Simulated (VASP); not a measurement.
# V2O5 (Pmmn) in VASP: electric field gradients with r2SCAN

Aim: the electric field gradients of V2O5 with r2SCAN.

Everything below comes from runs of VASP 6.6.1. Logs are shortened: lines on timing, memory, paths and dates and some standing lists are left out, and cuts for length are marked.

## (1) The cell of the first run

The structure is orthorhombic, space group Pmmn (No. 59). Conventional cell: a = 3.571 Å, b = 11.544 Å, c = 4.383 Å, α = 90.00°, β = 90.00°, γ = 90.00°. Within 2.1 Å of V (site symmetry m) lie 5 O at 1.58 to 2.04 Å. O (site symmetry m) has 3 V at 1.88 to 2.04 Å and 2 O at 2.39 Å within 2.5 Å. Within 2.1 Å of O (site symmetry m) lie 1 V at 1.58 Å. Within 2.4 Å of O (site symmetry mm2) lie 2 V at 1.78 Å.

## (2) Electric field gradients, r2SCAN

File POSCAR:

```
V2O5
1.0
    3.5710000000      0.0000000000      0.0000000000
    0.0000000000     11.5440000000      0.0000000000
    0.0000000000      0.0000000000      4.3830000000
V O
4 10
Direct
    0.0000000000      0.3516086059      0.8877088431
    0.0000000000      0.6483913941      0.8877088431
    0.5000000000      0.8516086059      0.1122911569
    0.5000000000      0.1483913941      0.1122911569
    0.0000000000      0.1810712686      0.0056871574
    0.0000000000      0.8189287314      0.0056871574
    0.5000000000      0.6810712686      0.9943128426
    0.5000000000      0.3189287314      0.9943128426
    0.0000000000      0.3550685507      0.5264217337
    0.0000000000      0.6449314493      0.5264217337
    0.5000000000      0.8550685507      0.4735782663
    0.5000000000      0.1449314493      0.4735782663
    0.0000000000      0.5000000000      0.9981724304
    0.5000000000      0.0000000000      0.0018275696
```

File INCAR.step1:

```
SYSTEM = V2O5
PREC = Accurate
ENCUT = 520
ISMEAR = -1
SIGMA = 0.02
LREAL = .FALSE.
LASPH = .TRUE.
NELM = 100
NBANDS = 69
GGA = PE
ALGO = Normal
EDIFF = 1E-4
LWAVE = .TRUE.
LCHARG = .FALSE.
```

File INCAR.step2:

```
SYSTEM = V2O5
PREC = Accurate
ENCUT = 520
EDIFF = 1E-8
ISMEAR = -1
SIGMA = 0.02
LREAL = .FALSE.
LASPH = .TRUE.
NELM = 100
ALGO = Normal
ISIF = 2
LWAVE = .FALSE.
LCHARG = .FALSE.
METAGGA = R2SCAN
LMIXTAU = .TRUE.
LEFG = .TRUE.
NBANDS = 69
ISTART = 1
```

File KPOINTS:

```
regular mesh
0
G
  6 2 5
  0 0 0
```

Potentials or basis: VASP PAW PBE potentials, release 64 (V_sv, O).

The run is started by

```console
cat potpaw_PBE.64/V_sv/POTCAR potpaw_PBE.64/O/POTCAR > POTCAR
cp INCAR.step1 INCAR
mpirun -np 1 vasp_std > vasp.out
cp INCAR.step2 INCAR
mpirun -np 1 vasp_std > vasp.out
```

OUTCAR:

```text
SYSTEM = V2O5
   PREC = Accurate
   ENCUT = 520
   EDIFF = 1E-8
   ISMEAR = -1
   LREAL = .FALSE.
   LASPH = .TRUE.
   NELM = 100
   ISIF = 2
   METAGGA = R2SCAN
   ISTART = 1

 ion  position               nearest neighbor table
   1  0.000  0.352  0.888-   9 1.58  13 1.78   8 1.88   8 1.88   5 2.04
   2  0.000  0.648  0.888-  10 1.58  13 1.78   7 1.88   7 1.88   6 2.04
   3  0.500  0.852  0.112-  11 1.58  14 1.78   6 1.88   6 1.88   7 2.04
   4  0.500  0.148  0.112-  12 1.58  14 1.78   5 1.88   5 1.88   8 2.04
   5  0.000  0.181  0.006-   4 1.88   4 1.88   1 2.04
   6  0.000  0.819  0.006-   3 1.88   3 1.88   2 2.04
   7  0.500  0.681  0.994-   2 1.88   2 1.88   3 2.04
   8  0.500  0.319  0.994-   1 1.88   1 1.88   4 2.04
   9  0.000  0.355  0.526-   1 1.58
  10  0.000  0.645  0.526-   2 1.58
  11  0.500  0.855  0.474-   3 1.58
  12  0.500  0.145  0.474-   4 1.58
  13  0.000  0.500  0.998-   1 1.78   2 1.78
  14  0.500  0.000  0.002-   3 1.78   4 1.78

  LATTYP: Found a simple orthorhombic cell.
 ALAT       =     3.5710000000
 B/A-ratio  =     1.2273872865
 C/A-ratio  =     3.2327079250

  Lattice vectors:

 A1 = (  -3.5710000000,   0.0000000000,   0.0000000000)
 A2 = (   0.0000000000,   0.0000000000,   4.3830000000)
 A3 = (   0.0000000000,  11.5440000000,   0.0000000000)

Analysis of symmetry for initial positions (statically):
=====================================================================
 Subroutine PRICEL returns:
 Original cell was already a primitive cell.

 Routine SETGRP: Setting up the symmetry group for a
 simple orthorhombic supercell.

 Subroutine GETGRP returns: Found  8 space group operations
 (whereof  4 operations were pure point group operations)
 out of a pool of  8 trial point group operations.

The static configuration has the point symmetry C_2v.
 The point group associated with its full space group is D_2h.

Analysis of symmetry for dynamics (positions and initial velocities):
=====================================================================
 Subroutine PRICEL returns:
 Original cell was already a primitive cell.

 Routine SETGRP: Setting up the symmetry group for a
 simple orthorhombic supercell.

 Subroutine GETGRP returns: Found  8 space group operations
 (whereof  4 operations were pure point group operations)
 out of a pool of  8 trial point group operations.

The dynamic configuration has the point symmetry C_2v.
 The point group associated with its full space group is D_2h.

 Subroutine INISYM returns: Found  8 space group operations
 (whereof  4 operations are pure point group operations),
 and found     1 'primitive' translations

----------------------------------------------------------------------------------------

                                     Primitive cell

  volume of cell :     180.6831

  direct lattice vectors                    reciprocal lattice vectors
     3.571000000  0.000000000  0.000000000     0.280033604  0.000000000  0.000000000
     0.000000000 11.544000000  0.000000000     0.000000000  0.086625087  0.000000000
     0.000000000  0.000000000  4.383000000     0.000000000  0.000000000  0.228154232

  length of vectors
     3.571000000 11.544000000  4.383000000     0.280033604  0.086625087  0.228154232

  position of ions in fractional coordinates (direct lattice)
     0.000000000  0.351608606  0.887708843
     0.000000000  0.648391394  0.887708843
     0.500000000  0.851608606  0.112291157
     0.500000000  0.148391394  0.112291157
     0.000000000  0.181071269  0.005687157
     0.000000000  0.818928731  0.005687157
     0.500000000  0.681071269  0.994312843
     0.500000000  0.318928731  0.994312843
     0.000000000  0.355068551  0.526421734
[... 121 lines left out ...]
   IVDW    =     0    specifies the selected vdW correction
   LEPSILON=     F    determine dielectric tensor
   LRPA    =     F    only Hartree local field effects (RPA)
 non-spin polarized calculation
  energy-cutoff  :      520.00
  volume of cell :      180.68
 maximum number of plane-waves:      4914
 NGX is ok and might be reduce to    28
   NGX = 13   NGY = 43   NGZ = 17

 number of electron     112.0000027 magnetization

 Free energy of the ion-electron system (eV)
  ---------------------------------------------------
  ext. energy  EPLUGINS =         0.00000000
  ---------------------------------------------------
  free energy    TOTEN  =      -150.62047427 eV

  energy without entropy =     -150.62047427  energy(sigma->0) =     -150.62047427

 E-fermi :   0.7806     XC(G=0): -10.3656

 val. band max:        0.3181987028   @ k =   0.5000   0.0000   0.4000
 cond. band min:       2.5003887231   @ k =   0.0000   0.0000   0.0000
 fundamental gap:      2.1821900203
 Fermi energy:         0.7806238430

 k-point     1 :       0.0000    0.0000    0.0000
  band No.  band energies     occupation
      1     -66.1867      2.00000
      2     -66.1845      2.00000
      3     -66.1751      2.00000
      4     -66.1729      2.00000
      5     -39.1102      2.00000
      6     -39.1078      2.00000
[... 1693 lines left out ...]
     67       4.8846      0.00000
     68       4.8846      0.00000
 [bands above 68 left out]

------------------------ aborting loop because EDIFF is reached ----------------------------------------

  FORCE on cell =-STRESS in cart. coord.  units (eV):
  Direction    XX          YY          ZZ          XY          YZ          ZX
  --------------------------------------------------------------------------------------
  -------------------------------------------------------------------------------------
  Total       -3.0109619     -2.1667850      0.2463692      0.0000000      0.0000000      0.0000000
  in kB      -26.6991977    -19.2136011      2.1846378      0.0000000      0.0000000      0.0000000
  external PRESSURE =     -14.5760536 kB  Pullay stress =       0.0000000 kB

 VOLUME and BASIS-vectors are now :
 -----------------------------------------------------------------------------
  energy-cutoff  :      520.00
  volume of cell :      180.68
      direct lattice vectors                 reciprocal lattice vectors
     3.571000000  0.000000000  0.000000000     0.280033604  0.000000000  0.000000000
     0.000000000 11.544000000  0.000000000     0.000000000  0.086625087  0.000000000
     0.000000000  0.000000000  4.383000000     0.000000000  0.000000000  0.228154232

 POSITION                                       TOTAL-FORCE (eV/Angst)
 -----------------------------------------------------------------------------------
      0.00000      4.05897      3.89083         0.000000     -0.047395      0.353106
      0.00000      7.48503      3.89083         0.000000      0.047395      0.353106
      1.78550      9.83097      0.49217        -0.000000     -0.047395     -0.353106
      1.78550      1.71303      0.49217        -0.000000      0.047395     -0.353106
      0.00000      2.09029      0.02493         0.000000      0.092700      0.053651
      0.00000      9.45371      0.02493         0.000000     -0.092700      0.053651
      1.78550      7.86229      4.35807        -0.000000      0.092700     -0.053651
      1.78550      3.68171      4.35807        -0.000000     -0.092700     -0.053651
      0.00000      4.09891      2.30731        -0.000000     -0.040159     -0.179373
      0.00000      7.44509      2.30731        -0.000000      0.040159     -0.179373
      1.78550      9.87091      2.07569        -0.000000     -0.040159      0.179373
      1.78550      1.67309      2.07569        -0.000000      0.040159      0.179373
      0.00000      5.77200      4.37499        -0.000000      0.000000     -0.103161
      1.78550      0.00000      0.00801        -0.000000      0.000000      0.103161
 -----------------------------------------------------------------------------------
    total drift:                                0.000000      0.000000     -0.000000

  FREE ENERGIE OF THE ION-ELECTRON SYSTEM (eV)
  ---------------------------------------------------
  free  energy   TOTEN  =      -150.6204742718 eV

  energy  without entropy=     -150.6204742718  energy(sigma->0) =     -150.62047427

 Electric field gradients (V/A^2)
---------------------------------------------------------------------
 ion       V_xx      V_yy      V_zz      V_xy      V_xz      V_yz
---------------------------------------------------------------------
   1       0.783     2.460    -3.242     0.000    -0.000    -5.406
   2       0.783     2.460    -3.242     0.000    -0.000     5.406
   3       0.783     2.460    -3.242     0.000     0.000     5.406
   4       0.783     2.460    -3.242     0.000    -0.000    -5.406
   5      44.234     5.906   -50.141    -0.000     0.000    -9.367
   6      44.234     5.906   -50.141     0.000    -0.000     9.367
   7      44.234     5.906   -50.141     0.000     0.000     9.367
   8      44.234     5.906   -50.141    -0.000    -0.000    -9.367
   9       9.910     0.369   -10.279     0.000    -0.000     3.458
  10       9.910     0.369   -10.279    -0.000    -0.000    -3.458
  11       9.910     0.369   -10.279     0.000     0.000    -3.458
  12       9.910     0.369   -10.279     0.000     0.000     3.458
  13      29.540    30.708   -60.249     0.000    -0.000     0.000
  14      29.540    30.708   -60.249     0.000    -0.000     0.000
---------------------------------------------------------------------

 Electric field gradients after diagonalization (V/A^2)
 (convention: |V_zz| > |V_xx| > |V_yy|)
----------------------------------------------------------------------
 ion       V_xx      V_yy      V_zz     asymmetry (V_yy - V_xx)/ V_zz
----------------------------------------------------------------------
   1       5.720     0.783    -6.503       0.759
   2       5.720     0.783    -6.503       0.759
   3       5.720     0.783    -6.503       0.759
   4       5.720     0.783    -6.503       0.759
   5      44.234     7.430   -51.665       0.712
   6      44.234     7.430   -51.665       0.712
   7      44.234     7.430   -51.665       0.712
   8      44.234     7.430   -51.665       0.712
   9       9.910     1.394   -11.303       0.753
  10       9.910     1.394   -11.303       0.753
  11       9.910     1.394   -11.303       0.753
  12       9.910     1.394   -11.303       0.753
  13      30.708    29.540   -60.249       0.019
  14      30.708    29.540   -60.249       0.019
----------------------------------------------------------------------

           NMR quadrupolar parameters

 Cq : quadrupolar parameter    Cq=e*Q*V_zz/h
 eta: asymmetry parameters     (V_yy - V_xx)/ V_zz
 Q  : nuclear electric quadrupole moment in mb (millibarn)
----------------------------------------------------------------------
 ion       Cq(MHz)       eta       Q (mb)
----------------------------------------------------------------------
   1      -0.016       0.759       1.000
   2      -0.016       0.759       1.000
   3      -0.016       0.759       1.000
   4      -0.016       0.759       1.000
   5      -0.125       0.712       1.000
   6      -0.125       0.712       1.000
   7      -0.125       0.712       1.000
   8      -0.125       0.712       1.000
   9      -0.027       0.753       1.000
  10      -0.027       0.753       1.000
  11      -0.027       0.753       1.000
  12      -0.027       0.753       1.000
  13      -0.146       0.019       1.000
  14      -0.146       0.019       1.000
----------------------------------------------------------------------
```

Wall time 29 min (1 thread of Intel Xeon Platinum 8259CL at 2.50GHz (Skylake/Cascade Lake), shared host); peak memory 0.44 GiB.

What came out:

- Free energy: -150.6205 eV
- Pressure: -1.5 GPa
- Largest force: 0.356 eV/Å
- Band gap on the k mesh: 2.18 eV, indirect (least direct gap 2.41 eV)

Forces on the atoms (eV/Å):
```
V    0.000 -0.047  0.353
V    0.000  0.047  0.353
V    0.000 -0.047 -0.353
V    0.000  0.047 -0.353
O    0.000  0.093  0.054
O    0.000 -0.093  0.054
O    0.000  0.093 -0.054
O    0.000 -0.093 -0.054
O    0.000 -0.040 -0.179
O    0.000  0.040 -0.179
O    0.000 -0.040  0.179
O    0.000  0.040  0.179
O    0.000  0.000 -0.103
O    0.000  0.000  0.103
```

Levels at points of the mesh, in eV from the valence-band top:
| k point | band 54 | band 55 | band 56 | band 57 | band 58 | band 59 |
| --- | --- | --- | --- | --- | --- | --- |
| (0.00, 0.00, 0.00) | -0.70 | -0.63 | -0.54 | 2.18 | 2.33 | 3.62 |
| (0.50, 0.00, 0.00) | -0.66 | -0.50 | -0.50 | 2.67 | 2.67 | 3.36 |
| (0.00, 0.50, 0.00) | -0.70 | -0.61 | -0.61 | 2.25 | 2.25 | 3.67 |
| (0.50, 0.50, 0.00) | -0.62 | -0.43 | -0.43 | 2.74 | 2.74 | 3.34 |

Electric field gradients, principal values (V/Å²):
```
atom   least  middle  greatest (by size)
 1 V   0.783   5.720              -6.503
 2 V   0.783   5.720              -6.503
 3 V   0.783   5.720              -6.503
 4 V   0.783   5.720              -6.503
 5 O   7.430  44.234             -51.665
 6 O   7.430  44.234             -51.665
 7 O   7.430  44.234             -51.665
 8 O   7.430  44.234             -51.665
 9 O   1.394   9.910             -11.303
10 O   1.394   9.910             -11.303
11 O   1.394   9.910             -11.303
12 O   1.394   9.910             -11.303
13 O  29.540  30.708             -60.249
14 O  29.540  30.708             -60.249
```

Caveat: without QUAD_EFG the Cq values of the log hold for a quadrupole moment of 1 mb, not for the nuclei; the PAW data sets were made with another functional, which shifts forces and pressure a little. A k mesh can miss the band edges.
